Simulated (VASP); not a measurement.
# LiNbO3 (R3c) in VASP: a series of runs, part 2 of 2

VASP 6.6.1. Earlier steps stand in the parts before.

**4. Single point, LDA (10.79 Å³/atom)**

INCAR

```
  ALGO = Normal
  EDIFF = 1E-6
  ENCUT = 750
  GGA = CA
  GGA_COMPAT = False
  ISIF = 2
  ISMEAR = 0
  LASPH = True
  LCHARG = False
  LREAL = False
  LWAVE = False
  NBANDS = 45
  NELM = 120
  PREC = Accurate
  SIGMA = 0.05
```

KPOINTS

```
k-points
0
Gamma
  6 6 6
```

POSCAR

```
LiNbO3
1.0
    2.5724428071      1.4852005472      4.7082563218
   -2.5724428071      1.4852005472      4.7082563218
    0.0000000000     -2.9704010943      4.7082563218
Li Nb O
2 2 6
Direct
    0.2820532489      0.2820532489      0.2820532489
    0.7820532489      0.7820532489      0.7820532489
    0.9985425380      0.9985425380      0.9985425380
    0.4985425380      0.4985425380      0.4985425380
    0.1062571809      0.3667678423      0.7180491900
    0.7180491900      0.1062571809      0.3667678423
    0.3667678423      0.7180491900      0.1062571809
    0.2180491900      0.8667678423      0.6062571809
    0.8667678423      0.6062571809      0.2180491900
    0.6062571809      0.2180491900      0.8667678423
```

Potentials or basis: VASP PAW LDA potentials, release 64 (Li_sv, Nb_sv, O).

Run with:

```console
$ cat potpaw_LDA.64/Li_sv/POTCAR potpaw_LDA.64/Nb_sv/POTCAR potpaw_LDA.64/O/POTCAR > POTCAR
$ mpirun -np 1 vasp_std > vasp.out
```

OUTCAR:

```text
EDIFF = 1E-6
   ENCUT = 750
   GGA = CA
   ISIF = 2
   ISMEAR = 0
   LASPH = True
   LREAL = False
   NELM = 120
   PREC = Accurate

 ion  position               nearest neighbor table
   1  0.282  0.282  0.282-   9 2.04  10 2.04   8 2.04   5 2.27   6 2.27   7 2.27
   2  0.782  0.782  0.782-   5 2.04   6 2.04   7 2.04   9 2.27  10 2.27   8 2.27
   3  0.999  0.999  0.999-   7 1.92   6 1.92   5 1.92  10 2.13   8 2.13   9 2.13
   4  0.499  0.499  0.499-   8 1.92  10 1.92   9 1.92   6 2.13   7 2.13   5 2.13
   5  0.106  0.367  0.718-   3 1.92   2 2.04   4 2.13   1 2.27
   6  0.718  0.106  0.367-   3 1.92   2 2.04   4 2.13   1 2.27
   7  0.367  0.718  0.106-   3 1.92   2 2.04   4 2.13   1 2.27
   8  0.218  0.867  0.606-   4 1.92   1 2.04   3 2.13   2 2.27
   9  0.867  0.606  0.218-   4 1.92   1 2.04   3 2.13   2 2.27
  10  0.606  0.218  0.867-   4 1.92   1 2.04   3 2.13   2 2.27

  LATTYP: Found a trigonal (rhomboedric) cell.
 ALAT       =     5.5669525104
 COS(alpha) =     0.5729424360

  Lattice vectors:

 A1 = (   2.5724428071,   1.4852005472,   4.7082563218)
 A2 = (  -2.5724428071,   1.4852005472,   4.7082563218)
 A3 = (   0.0000000000,  -2.9704010943,   4.7082563218)

Analysis of symmetry for initial positions (statically):
=====================================================================
 Subroutine PRICEL returns:
 Original cell was already a primitive cell.

 Routine SETGRP: Setting up the symmetry group for a
 trigonal (rhombohedral) supercell.

 Subroutine GETGRP returns: Found  6 space group operations
 (whereof  3 operations were pure point group operations)
 out of a pool of 12 trial point group operations.

The static configuration has the point symmetry C_3 .
 The point group associated with its full space group is C_3v.

Analysis of symmetry for dynamics (positions and initial velocities):
=====================================================================
 Subroutine PRICEL returns:
 Original cell was already a primitive cell.

 Routine SETGRP: Setting up the symmetry group for a
 trigonal (rhombohedral) supercell.

 Subroutine GETGRP returns: Found  6 space group operations
 (whereof  3 operations were pure point group operations)
 out of a pool of 12 trial point group operations.

The dynamic configuration has the point symmetry C_3 .
 The point group associated with its full space group is C_3v.

 Subroutine INISYM returns: Found  6 space group operations
 (whereof  3 operations are pure point group operations),
 and found     1 'primitive' translations

----------------------------------------------------------------------------------------

                                     Primitive cell

  volume of cell :     107.9300

  direct lattice vectors                    reciprocal lattice vectors
     2.572442807  1.485200547  4.708256322     0.194367781  0.112218291  0.070797618
    -2.572442807  1.485200547  4.708256322    -0.194367781  0.112218291  0.070797618
     0.000000000 -2.970401094  4.708256322     0.000000000 -0.224436581  0.070797618

  length of vectors
     5.566952510  5.566952510  5.566952510     0.235338228  0.235338228  0.235338228

  position of ions in fractional coordinates (direct lattice)
     0.282053249  0.282053249  0.282053249
[... 75 lines left out ...]
 [... further k-points ...]
   k-points           NKPTS =     32   k-points in BZ     NKDIM =     32   number of bands    NBANDS=     45
   number of dos      NEDOS =    301   number of ions     NIONS =     10
   total plane-waves  NPLWV = 125000
   dimension x,y,z NGX =    50 NGY =   50 NGZ =   50
   dimension x,y,z NGXF=   100 NGYF=  100 NGZF=  100
   ions per type =               2   2   6
   NGX,Y,Z   is equivalent  to a cutoff of  14.93, 14.93, 14.93 a.u.
   NGXF,Y,Z  is equivalent  to a cutoff of  29.86, 29.86, 29.86 a.u.
 SYSTEM =  unknown system
   PREC   = accura    normal or accurate (medium, high low for compatibility)
   ISTART =      0    job   : 0-new  1-cont  2-samecut
   ICHARG =      2    charge: 1-file 2-atom 10-const
   ISPIN  =      1    spin polarized calculation?
   LNONCOLLINEAR =      F non collinear calculations
   LSORBIT =      F    spin-orbit coupling
   LASPH  =      T    aspherical Exc in radial PAW
   ENCUT  =  750.0 eV  55.12 Ry    7.42 a.u.  12.43 12.43 12.43*2*pi/ulx,y,z
   NELM   =    120;   NELMIN=  2; NELMDL= -5     # of ELM steps
   EDIFF  = 0.1E-05   stopping-criterion for ELM
   LREAL  =      F    real-space projection
   EDIFFG = 0.1E-04   stopping-criterion for IOM
   NSW    =      0    number of steps for IOM
   IBRION =     -1    ionic relax: 0-MD 1-quasi-New 2-CG
   NFREE  =      0    steps in history (QN), initial steepest desc. (CG)
   ISIF   =      2    stress and relaxation
   ISYM   =      2    0-nonsym 1-usesym 2-fastsym
   POTIM  = 0.5000    time-step for ionic-motion
   TEBEG  =    0.0;   TEEND  =   0.0 temperature during run
   PSTRESS=    0.0 pullay stress
   NELECT =      68.0000    total number of electrons
   NUPDOWN=      -1.0000    fix difference up-down
   EMIN   =  10.00;   EMAX   =-10.00  energy-range for DOS
   EFERMI =   0.00;   METHOD = LEGACY
   ISMEAR =     0;   SIGMA  =   0.05  broadening in eV -4-tet -1-fermi 0-gaus
   EFERMI_NEDOS =   21; number of points for ismear=-14 and -15
   IALGO  =     38    algorithm
   IMIX   =      4    mixing-type and parameters
     AMIX     =   0.40;   BMIX     =  1.00
     AMIX_MAG =   1.60;   BMIX_MAG =  1.00
  volume/ion in A,a.u.               =      10.79        72.83
  Fermi-wavevector in a.u.,A,eV,Ry     =   1.403450  2.652137 26.799029  1.969673
  Thomas-Fermi vector in A             =   2.526111
   LORBIT       =      0    0 simple, 1 ext, 2 COOP (PROOUT), +10 PAW based schemes
   GGA     = CA    functional components
   LHFCALC =     F    Hartree Fock is set to
   AEXX    =    0.0000 exact exchange contribution
   IVDW    =     0    specifies the selected vdW correction
   LEPSILON=     F    determine dielectric tensor
   LRPA    =     F    only Hartree local field effects (RPA)
 non-spin polarized calculation
 Gauss-broadening in eV      SIGMA  =   0.05
  energy-cutoff  :      750.00
  volume of cell :      107.93
 maximum number of plane-waves:      5067
 NGX is ok and might be reduce to    50

 number of electron      68.0000001 magnetization

 Free energy of the ion-electron system (eV)
  ---------------------------------------------------
  ext. energy  EPLUGINS =         0.00000000
  ---------------------------------------------------
  free energy    TOTEN  =       -87.39118435 eV

  energy without entropy =      -87.39118435  energy(sigma->0) =      -87.39118435

 E-fermi :   3.4168     XC(G=0): -11.2744

 val. band max:        3.1608404220   @ k =   0.1667   0.1667   0.1667
 cond. band min:       6.3914352553   @ k =   0.0000   0.0000   0.0000
 fundamental gap:      3.2305948333
 Fermi energy:         3.4168236044

 k-point     1 :       0.0000    0.0000    0.0000
  band No.  band energies     occupation
      1     -50.8697      2.00000
      2     -50.8558      2.00000
      3     -38.1919      2.00000
      4     -38.1888      2.00000
      5     -27.2828      2.00000
      6     -27.2828      2.00000
[... 1141 lines left out ...]
     44      12.3283      0.00000
     45      13.3304      0.00000

 [... further k-points ...]

------------------------ aborting loop because EDIFF is reached ----------------------------------------

  FORCE on cell =-STRESS in cart. coord.  units (eV):
  Direction    XX          YY          ZZ          XY          YZ          ZX
  --------------------------------------------------------------------------------------
  -------------------------------------------------------------------------------------
  Total       -8.0850482     -8.0850482     -8.9761531      0.0000000     -0.0000000      0.0000000
  in kB     -120.0192800   -120.0192800   -133.2473735      0.0000000     -0.0000000      0.0000000
  external PRESSURE =    -124.4286445 kB  Pullay stress =       0.0000000 kB

 VOLUME and BASIS-vectors are now :
 -----------------------------------------------------------------------------
  energy-cutoff  :      750.00
  volume of cell :      107.93
      direct lattice vectors                 reciprocal lattice vectors
     2.572442807  1.485200547  4.708256322     0.194367781  0.112218291  0.070797618
    -2.572442807  1.485200547  4.708256322    -0.194367781  0.112218291  0.070797618
     0.000000000 -2.970401094  4.708256322     0.000000000 -0.224436581  0.070797618

 POSITION                                       TOTAL-FORCE (eV/Angst)
 -----------------------------------------------------------------------------------
      0.00000      0.00000      3.98394         0.000000      0.000000      0.008243
      0.00000      0.00000     11.04632         0.000000      0.000000      0.008243
      0.00000      0.00000     14.10418         0.000000      0.000000      0.363212
      0.00000      0.00000      7.04180         0.000000      0.000000      0.363212
     -0.67015     -1.43036      5.60788         0.481250     -0.450037     -0.123818
      1.57380      0.13481      5.60788         0.149118      0.641793     -0.123818
     -0.90365      1.29554      5.60788        -0.630368     -0.191756     -0.123818
     -1.66879     -0.18966      7.96201         0.630368     -0.191756     -0.123818
      0.67015      1.54004      7.96201        -0.481250     -0.450037     -0.123818
      0.99864     -1.35039      7.96201        -0.149118      0.641793     -0.123818
 -----------------------------------------------------------------------------------
    total drift:                                0.000000      0.000000     -0.000575

  FREE ENERGIE OF THE ION-ELECTRON SYSTEM (eV)
  ---------------------------------------------------
  free  energy   TOTEN  =       -87.3911843491 eV

  energy  without entropy=      -87.3911843491  energy(sigma->0) =      -87.39118435
```

Run time: 8.2 min. Hardware: 1 thread of Oxide Virtual Turin-like, shared host; peak memory 0.38 GiB.

Results:

```
Free energy            : -87.3912 eV
Pressure               : -12.4 GPa
Largest force          : 0.670 eV/Å
Band gap on the k mesh : 3.23 eV (least direct gap 3.24 eV)
```

Forces on the atoms (eV/Å):
```
Li   0.000  0.000  0.008
Li   0.000  0.000  0.008
Nb   0.000  0.000  0.363
Nb   0.000  0.000  0.363
O    0.481 -0.450 -0.124
O    0.149  0.642 -0.124
O   -0.630 -0.192 -0.124
O    0.630 -0.192 -0.124
O   -0.481 -0.450 -0.124
O   -0.149  0.642 -0.124
```

Levels at points of the mesh, in eV from the valence-band top:
```tsv
k point	band 30	band 31	band 32	band 33	band 34	band 35	band 36	band 37	band 38	band 39
(0.00, 0.00, 0.00)	-0.62	-0.62	-0.57	-0.01	-0.01	3.23	3.23	3.69	4.76	4.76
(0.50, 0.00, 0.00)	-0.46	-0.32	-0.32	-0.21	-0.21	3.60	3.60	4.40	4.40	4.59
(0.50, 0.50, 0.00)	-0.98	-0.74	-0.66	-0.47	-0.22	3.31	3.77	4.23	4.28	4.91
(0.50, 0.50, 0.50)	-0.70	-0.28	-0.28	-0.28	-0.28	4.36	4.36	4.51	4.51	4.51
```

Caveat: the cell stands under tension. A hybrid or GW would open this gap; LDA tends to underestimate it.

**5. Single point, LDA (10.79 Å³/atom)**

INCAR

```
  ALGO = Normal
  EDIFF = 1E-6
  ENCUT = 750
  GGA_COMPAT = F
  ISIF = 2
  ISMEAR = 0
  LASPH = T
  LCHARG = F
  LREAL = F
  LWAVE = F
  NBANDS = 45
  NELM = 120
  PREC = Accurate
  SIGMA = 0.05
```

KPOINTS is that of step 4.

POSCAR, as its differences from that of step 4:

```diff
@@ -2,5 +2,5 @@
 1.0
-    2.5724428071      1.4852005472      4.7082563218
-   -2.5724428071      1.4852005472      4.7082563218
-    0.0000000000     -2.9704010943      4.7082563218
+    2.6562687191      1.5335974600      4.4157811186
+   -2.6562687191      1.5335974600      4.4157811186
+    0.0000000000     -3.0671949200      4.4157811187
 Li Nb O
```

Run with:

```console
$ cat potpaw_LDA.64/Li_sv/POTCAR potpaw_LDA.64/Nb_sv/POTCAR potpaw_LDA.64/O/POTCAR > POTCAR
$ mpirun -np 1 vasp_std > vasp.out
```

Run time: 7 min. Hardware: 1 thread of Oxide Virtual Turin-like, shared host; peak memory 0.36 GiB.

The run converged. Its results:

```yaml
Free_energy: -87.0898 eV
Pressure: -14.1 GPa
Largest_force: 0.879 eV/Å
Band_gap_on_the_k_mesh: 3.14 eV (least direct gap 3.20 eV)
```

Forces in eV/Å, atoms in the order of the input:
```
Li   0.000  0.000 -0.165
Li   0.000  0.000 -0.165
Nb   0.000  0.000  0.419
Nb   0.000  0.000  0.419
O    0.747 -0.455 -0.085
O    0.020  0.875 -0.085
O   -0.768 -0.420 -0.085
O    0.768 -0.420 -0.085
O   -0.747 -0.455 -0.085
O   -0.020  0.875 -0.085
```

Stress tensor (GPa, compression positive):
```
-19.13   0.00   0.00
  0.00 -19.13   0.00
  0.00   0.00  -3.90
```

Levels at points of the mesh, in eV from the valence-band top:
```csv
k point,band 32,band 33,band 34,band 35,band 36,band 37
"(0.00, 0.00, 0.00)",-0.16,-0.05,-0.05,3.20,3.20,3.31
"(0.50, 0.00, 0.00)",-0.19,-0.09,-0.09,3.59,3.59,4.28
"(0.50, 0.50, 0.00)",-0.47,-0.32,-0.24,3.20,3.68,4.08
"(0.50, 0.50, 0.50)",-0.34,-0.34,-0.34,4.04,4.04,4.43
```

Caveat: the stress differs along the axes, from -19 to -4 GPa. LDA gaps usually lie below the measured ones, often by a third to a half.

**6. Summary**

```csv
cell,gap on the mesh (eV),pressure (GPa),largest force (eV/Å)
"a = 5.710 Å, angles 52.3°, 10 atoms",3.13,-11.6,0.57
"a = 5.437 Å, angles 57.8°, 10 atoms",3.20,-13.5,0.81
"a = 5.567 Å, angles 55.0°, 10 atoms",3.23,-12.4,0.67
"a = 5.377 Å, angles 59.2°, 10 atoms",3.14,-14.1,0.88
```

Alike in all rows: task single point; level LDA; potentials or basis VASP PAW LDA potentials, release 64 (Li_sv, Nb_sv, O); no spin polarisation; k mesh 6 × 6 × 6; cutoff (eV) 750; smearing gaussian 0.05 eV.

Caveats: the stress differs along the axes, from -20 to -7 GPa (at least some runs); the stress differs along the axes, from -17 to -7 GPa (at least some runs); the cell stands under tension (at least some runs); the stress differs along the axes, from -19 to -4 GPa (at least some runs).

Absolute energies hang on the potentials; compare differences alone.
